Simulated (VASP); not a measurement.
# In16P15 (a cell with a defect) in VASP: single point with PBE

Aim: the single point of In16P15 (a cell with a defect) with PBE.

Program: VASP 6.6.1. These are calculated values, not measurements. Logs are shortened: lines on timing, memory, paths and dates and some standing lists are left out, and cuts for length are marked.

### 1 The cell of the first run

The cell holds a defect, 31 atoms: a = 10.232 Å, b = 10.232 Å, c = 10.232 Å, α = 109.47°, β = 109.47°, γ = 109.47°.

### 2 Single point, PBE, collinear spin

INCAR reads:

```
ALGO = Normal
EDIFF = 1E-6
ENCUT = 400
GGA = PE
GGA_COMPAT = False
ISIF = 2
ISMEAR = -1
ISPIN = 2
LASPH = True
LCHARG = False
LORBIT = 11
LREAL = Auto
LWAVE = False
MAGMOM = 0 0 0 0 0 0 0.04 0 0.04 0 0 0.04 0 0 0 0.04 0.04 0 0.04 0.03 0 0.04 0 0.04 0.04 0.03 0.04 0 0.04 0 0.04
NBANDS = 166
NELM = 200
NUPDOWN = 1.0
PREC = Accurate
SIGMA = 0.01
```

KPOINTS reads:

```
k-points
0
Gamma
  1 1 1
```

POSCAR reads:

```
In16P15
1.0
   -5.9074922161      5.9074922161     -5.9074922161
    5.9074922161      5.9074922161      5.9074922161
    5.9074922161     -5.9074922161     -5.9074922161
In P
16 15
Direct
   -0.0045709305     -0.0011187087     -0.0041664935
    0.0110377752      0.2612588191      0.7628683522
   -0.0115885784      0.5009083345      0.5006356900
    0.0041818239      0.7496508804      0.2540327638
    0.2507824094     -0.0035930389      0.7474736200
    0.2505244314      0.2385719710      0.5005893881
    0.2696645146      0.5198934526      0.2943699560
    0.2529849292      0.7505335913      0.0059720389
    0.5252354296     -0.0184814694      0.5007733960
    0.4990980538      0.2543997148      0.2536299909
    0.5001780810      0.5032688031      0.0058675032
    0.4743066020      0.7243068427      0.7077459909
    0.7491065560     -0.0007766580      0.2387118874
    0.7487275224      0.2457823127     -0.0038401291
    0.7464333137      0.5014976947      0.7474949387
    0.7299552034      0.7744963998      0.5004142125
    0.0026447004      0.0044119539      0.7502199352
   -0.0001767428      0.2501187505      0.5008046309
   -0.0031092439      0.4967029927      0.2522180159
   -0.0004878649      0.7501709179      0.0008486690
    0.2672187006     -0.0096807428      0.5008281227
    0.2461993828      0.2469795529      0.2520549954
    0.2591950540      0.5095376378      0.0267402097
    0.2446924039      0.7452386975      0.7496999800
    0.5046802984      0.0036135454      0.2506775414
    0.4997029358      0.2496437391      0.0005319341
    0.4950331050      0.4947090086      0.7495808843
    0.7323886246     -0.0173829482     -0.0263594705
    0.7546651272      0.2536687014      0.7508799972
    0.7400103174      0.5168986724      0.5004702045
    0.7531881972      0.7548097156      0.2508688210
```

Potentials or basis: VASP PAW PBE potentials, release 64 (In_d, P).

Command:

```bash
$ cat potpaw_PBE.64/In_d/POTCAR potpaw_PBE.64/P/POTCAR > POTCAR
$ mpirun -np 1 vasp_gam > vasp.out
```

OUTCAR:

```text
EDIFF = 1E-6
   ENCUT = 400
   GGA = PE
   ISIF = 2
   ISMEAR = -1
   ISPIN = 2
   LASPH = True
   LORBIT = 11
   LREAL = Auto
   NELM = 200
   NUPDOWN = 1.0
   PREC = Accurate

 ion  position               nearest neighbor table
   1  0.995  0.999  0.996-  17 2.56  28 2.57  20 2.58  22 2.58
   2  0.011  0.261  0.763-  29 2.56  17 2.56  23 2.60  18 2.61
   3  0.988  0.501  0.501-  19 2.56  24 2.56  30 2.60  18 2.61
   4  0.004  0.750  0.254-  19 2.56  21 2.57  31 2.58  20 2.58
   5  0.251  0.996  0.747-  24 2.56  21 2.57  26 2.58  17 2.58
   6  0.251  0.239  0.501-  27 2.56  22 2.56  21 2.60  18 2.61
   7  0.270  0.520  0.294-  19 2.59  22 2.59  23 2.67  12 3.45  16 3.87   9 3.88
   8  0.253  0.751  0.006-  25 2.56  23 2.56  20 2.58  24 2.58
   9  0.525  0.982  0.501-  29 2.59  25 2.59  21 2.67  16 3.44   7 3.88  12 3.90
  10  0.499  0.254  0.254-  22 2.56  30 2.57  26 2.58  25 2.58
  11  0.500  0.503  0.006-  31 2.56  23 2.56  26 2.58  27 2.58
  12  0.474  0.724  0.708-  27 2.59  24 2.59  28 2.67   7 3.45  16 3.89   9 3.90
  13  0.749  0.999  0.239-  31 2.56  25 2.56  28 2.60  18 2.61
  14  0.749  0.246  0.996-  29 2.56  28 2.57  19 2.58  26 2.58
  15  0.746  0.501  0.747-  27 2.56  30 2.57  20 2.58  29 2.58
  16  0.730  0.774  0.500-  31 2.59  17 2.59  30 2.67   9 3.44   7 3.87  12 3.89
  17  0.003  0.004  0.750-   1 2.56   2 2.56   5 2.58  16 2.59
  18  1.000  0.250  0.501-  13 2.61   2 2.61   6 2.61   3 2.61
  19  0.997  0.497  0.252-   4 2.56   3 2.56  14 2.58   7 2.59
  20  1.000  0.750  0.001-   8 2.58  15 2.58   1 2.58   4 2.58
  21  0.267  0.990  0.501-   5 2.57   4 2.57   6 2.60   9 2.67
  22  0.246  0.247  0.252-  10 2.56   6 2.56   1 2.58   7 2.59
  23  0.259  0.510  0.027-   8 2.56  11 2.56   2 2.60   7 2.67
  24  0.245  0.745  0.750-   5 2.56   3 2.56   8 2.58  12 2.59
  25  0.505  0.004  0.251-   8 2.56  13 2.56  10 2.58   9 2.59
  26  0.500  0.250  0.001-  11 2.58  10 2.58   5 2.58  14 2.58
  27  0.495  0.495  0.750-  15 2.56   6 2.56  11 2.58  12 2.59
  28  0.732  0.983  0.974-   1 2.57  14 2.57  13 2.60  12 2.67
  29  0.755  0.254  0.751-  14 2.56   2 2.56  15 2.58   9 2.59
  30  0.740  0.517  0.500-  15 2.57  10 2.57   3 2.60  16 2.67
  31  0.753  0.755  0.251-  11 2.56  13 2.56   4 2.58  16 2.59

  LATTYP: Found a body centered cubic cell.
 ALAT       =    11.8149844322

  Lattice vectors:

 A1 = (  -5.9074922161,   5.9074922161,  -5.9074922161)
 A2 = (   5.9074922161,   5.9074922161,   5.9074922161)
 A3 = (   5.9074922161,  -5.9074922161,  -5.9074922161)

Analysis of symmetry for initial positions (statically):
=====================================================================
 Subroutine PRICEL returns:
 Original cell was already a primitive cell.

 Routine SETGRP: Setting up the symmetry group for a
 body centered cubic supercell.

[... 210 lines left out ...]
  free energy    TOTEN  =      -125.22485210 eV

  energy without entropy =     -125.22485155  energy(sigma->0) =     -125.22485182

 E-fermi :   4.8763     XC(G=0):  -9.0787

 val. band max:        5.5814972889   @ k =   0.0000   0.0000   0.0000
 cond. band min:       5.7884598935   @ k =   0.0000   0.0000   0.0000
 fundamental gap:      0.2069626046
 Fermi energy:         5.7130779077

 spin component 1

 k-point     1 :       0.0000    0.0000    0.0000
  band No.  band energies     occupation
      1      -9.5981      1.00000
      2      -9.5803      1.00000
      3      -9.5635      1.00000
      4      -9.5327      1.00000
      5      -9.5324      1.00000
      6      -9.5302      1.00000
[... 145 lines left out ...]
    152       7.5777      0.00000
    153       7.6682      0.00000
 Fermi energy:         4.8763092564

 spin component 2

 k-point     1 :       0.0000    0.0000    0.0000
  band No.  band energies     occupation
      1      -9.5911      1.00000
      2      -9.5718      1.00000
      3      -9.5608      1.00000
      4      -9.5242      1.00000
      5      -9.5240      1.00000
      6      -9.5224      1.00000
[... 145 lines left out ...]
    152       7.5959      0.00000
    153       7.6836      0.00000
 [bands above 153 left out]

------------------------ aborting loop because EDIFF is reached ----------------------------------------

  FORCE on cell =-STRESS in cart. coord.  units (eV):
  Direction    XX          YY          ZZ          XY          YZ          ZX
  --------------------------------------------------------------------------------------
  -------------------------------------------------------------------------------------
  Total       -0.2810431      5.3007181     -0.2849742     -0.0045926      0.0447896     -0.0286295
  in kB       -0.5460269     10.2985439     -0.5536645     -0.0089229      0.0870198     -0.0556230
  external PRESSURE =       3.0662842 kB  Pullay stress =       0.0000000 kB

 VOLUME and BASIS-vectors are now :
 -----------------------------------------------------------------------------
  energy-cutoff  :      400.00
  volume of cell :      824.65
      direct lattice vectors                 reciprocal lattice vectors
    -5.907492216  5.907492216 -5.907492216     0.000000000  0.084638283 -0.084638283
     5.907492216  5.907492216  5.907492216     0.084638283  0.084638283  0.000000000
     5.907492216 -5.907492216 -5.907492216     0.084638283  0.000000000 -0.084638283

 POSITION                                       TOTAL-FORCE (eV/Angst)
 -----------------------------------------------------------------------------------
      5.90327      5.89849     -5.86248        -0.003707     -0.052938      0.050274
      5.98482     -2.89805     -3.02846        -0.053540     -0.040703      0.053255
      0.07758      5.84064     -5.83742        -0.046733      0.035480     -0.048077
      5.90455      2.95256      2.90316        -0.011079      0.048079     -0.048980
      8.82047      2.95207     -0.01092        -0.048573      0.049509     -0.009527
      2.88662     -0.06789     -3.02784         0.035141      0.028211      0.037303
[... 23 lines left out ...]
      1.63849      4.46866     -4.27455         0.140827     -0.074046      0.143665
      1.49158      7.42648     -1.47243         0.078662      0.039651      0.047425
 -----------------------------------------------------------------------------------
    total drift:                               -0.001810      0.000906      0.000276

  FREE ENERGIE OF THE ION-ELECTRON SYSTEM (eV)
  ---------------------------------------------------
  free  energy   TOTEN  =      -125.2248520962 eV

  energy  without entropy=     -125.2248515497  energy(sigma->0) =     -125.22485182

 total charge

# of ion       s       p       d       tot
------------------------------------------
    1        0.821   0.730   9.896  11.447
    2        0.823   0.719   9.894  11.436
    3        0.822   0.718   9.894  11.435
    4        0.821   0.730   9.896  11.447
    5        0.821   0.731   9.896  11.447
    6        0.822   0.718   9.894  11.434
[... 23 lines left out ...]
   30        1.030   1.465   0.000   2.496
   31        1.027   1.488   0.000   2.514
--------------------------------------------------
tot         28.798  33.314 158.233 220.345

 magnetization (x)

# of ion       s       p       d       tot
------------------------------------------
    1       -0.001   0.002   0.002   0.003
    2       -0.001  -0.002   0.001  -0.002
    3       -0.001  -0.002   0.001  -0.002
    4       -0.001   0.002   0.002   0.003
    5       -0.001   0.002   0.002   0.003
    6       -0.001  -0.002   0.001  -0.002
[... 23 lines left out ...]
   30       -0.001   0.001   0.000  -0.000
   31        0.002   0.029   0.000   0.031
--------------------------------------------------
tot          0.105   0.392   0.030   0.528
```

Wall time 7.2 min (1 thread of Oxide Virtual Turin-like, shared host); peak memory 0.88 GiB.

What came out:

```
Free energy                                           : -125.2249 eV
Pressure                                              : 0.3 GPa
Largest force                                         : 0.228 eV/Å
Net moment                                            : 1.00 μB per cell
Site moments                                          : In +0.00, -0.00, +0.06 (each value once); P +0.03, -0.00, +0.02, +0.00 (each value once) μB
Valence electrons inside the program's atomic spheres : In 11.45, 11.44, 11.43, 11.35 (each value once); P 2.51, 2.50, 2.52 (each value once)
```

Forces on the atoms (eV/Å):
```
In  -0.004 -0.053  0.050
In  -0.054 -0.041  0.053
In  -0.047  0.035 -0.048
In  -0.011  0.048 -0.049
In  -0.049  0.050 -0.010
In   0.035  0.028  0.037
In   0.043  0.039 -0.042
In   0.008 -0.033 -0.033
In  -0.042 -0.074 -0.039
In   0.041  0.041  0.010
In   0.032 -0.034 -0.009
In  -0.035  0.086  0.046
In   0.032 -0.022 -0.028
In  -0.052 -0.053  0.007
In   0.010  0.041  0.040
In   0.043 -0.056  0.039
P    0.050  0.053  0.073
P   -0.003  0.000  0.000
P    0.050 -0.046 -0.076
P    0.002  0.002 -0.007
P   -0.131 -0.081 -0.117
P    0.078 -0.041 -0.052
P    0.149  0.070 -0.158
P   -0.085 -0.054  0.054
P   -0.046  0.041 -0.082
P    0.016  0.001  0.000
P   -0.049 -0.050  0.086
P   -0.120  0.083  0.118
P   -0.081  0.054 -0.052
P    0.141 -0.074  0.144
P    0.079  0.040  0.047
```

Caveat: the k points lie up to 0.75 Å⁻¹ apart; spin-orbit coupling is left out, which moves the levels of the heavy elements; the total moment is fixed, so each spin has its own Fermi level and the state may be an excited one.
